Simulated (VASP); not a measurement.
Wanted: the native input for a VASP 6.6.1 run.

- Task: relaxation of cell and atoms
- Functional: PBE
- Potentials or basis: VASP PAW PBE potentials, release 64 (B, Ru_pv)
- Cutoff: 500 eV
- k mesh: 4 × 4 × 4
- Occupations: gaussian, width 0.2 eV
- Spin: no spin polarisation
- Dipole correction: no
- Further INCAR settings: ALGO = Normal; EDIFF = 1e-07; IBRION = 2; EDIFFG = -0.08; NSW = 36; ISIF = 3

The structure of B2Ru3 lies in POSCAR:

```
B2Ru3
1.0
    3.8849865700      0.0000000000      0.0000000000
    0.0000000000      3.8849865700      0.0000000000
    0.0000000000      0.0000000000      3.8849865700
B Ru
2 3
Direct
    0.5000000000      0.5000000000      0.5000000000
    0.0000000000      0.0000000000      0.0000000000
    0.5000000000      0.0000000000      0.0000000000
    0.0000000000      0.5000000000      0.0000000000
    0.0000000000      0.0000000000      0.5000000000
```

The cell was generated, and may not be a known phase.

The input as run:

INCAR

```
SYSTEM = B2Ru3
  PREC = Accurate
  ENCUT = 500
  EDIFF = 1E-7
  ISMEAR = 0
  SIGMA = 0.2
  LREAL = .False.
  LASPH = .True.
  NELM = 120
  ALGO = Normal
  ISIF = 3
  LWAVE = .False.
  LCHARG = .False.
  GGA = PE
  IBRION = 2
  NSW = 36
  EDIFFG = -0.08
  GGA_COMPAT = .False.
  NELMIN = 4
```

KPOINTS

```
Automatic mesh
0
Gamma
  4 4 4
  0 0 0
```

Potentials or basis: VASP PAW PBE potentials, release 64 (B, Ru_pv).

Command:

```sh
$ cat potpaw_PBE.64/B/POTCAR potpaw_PBE.64/Ru_pv/POTCAR > POTCAR
$ mpirun -np 1 vasp_std > vasp.out
```

Results of the run:

```yaml
Relaxed_volume: 12.51 Å³/atom
Relaxed_cell: a = 3.969 Å, b = 3.969 Å, c = 3.969 Å, α = 90.00°, β = 90.00°, γ = 90.00°
Space_group_after_relaxing_to_0.1_Å: Pm-3m (No. 221)
Energy_gained_by_relaxing: 36.7 meV/atom
Ionic_steps: 3
Pressure_after_relaxing: -0.5 GPa
Band_gap_on_the_k_mesh: zero (bands 24 and 25 overlap by 0.49 eV)
```

Caveat: the k points lie up to 0.40 Å⁻¹ apart in the final cell.

Wall time 90 s on 1 thread of Intel Xeon 8481C, on a shared host, peak memory 0.16 GiB.
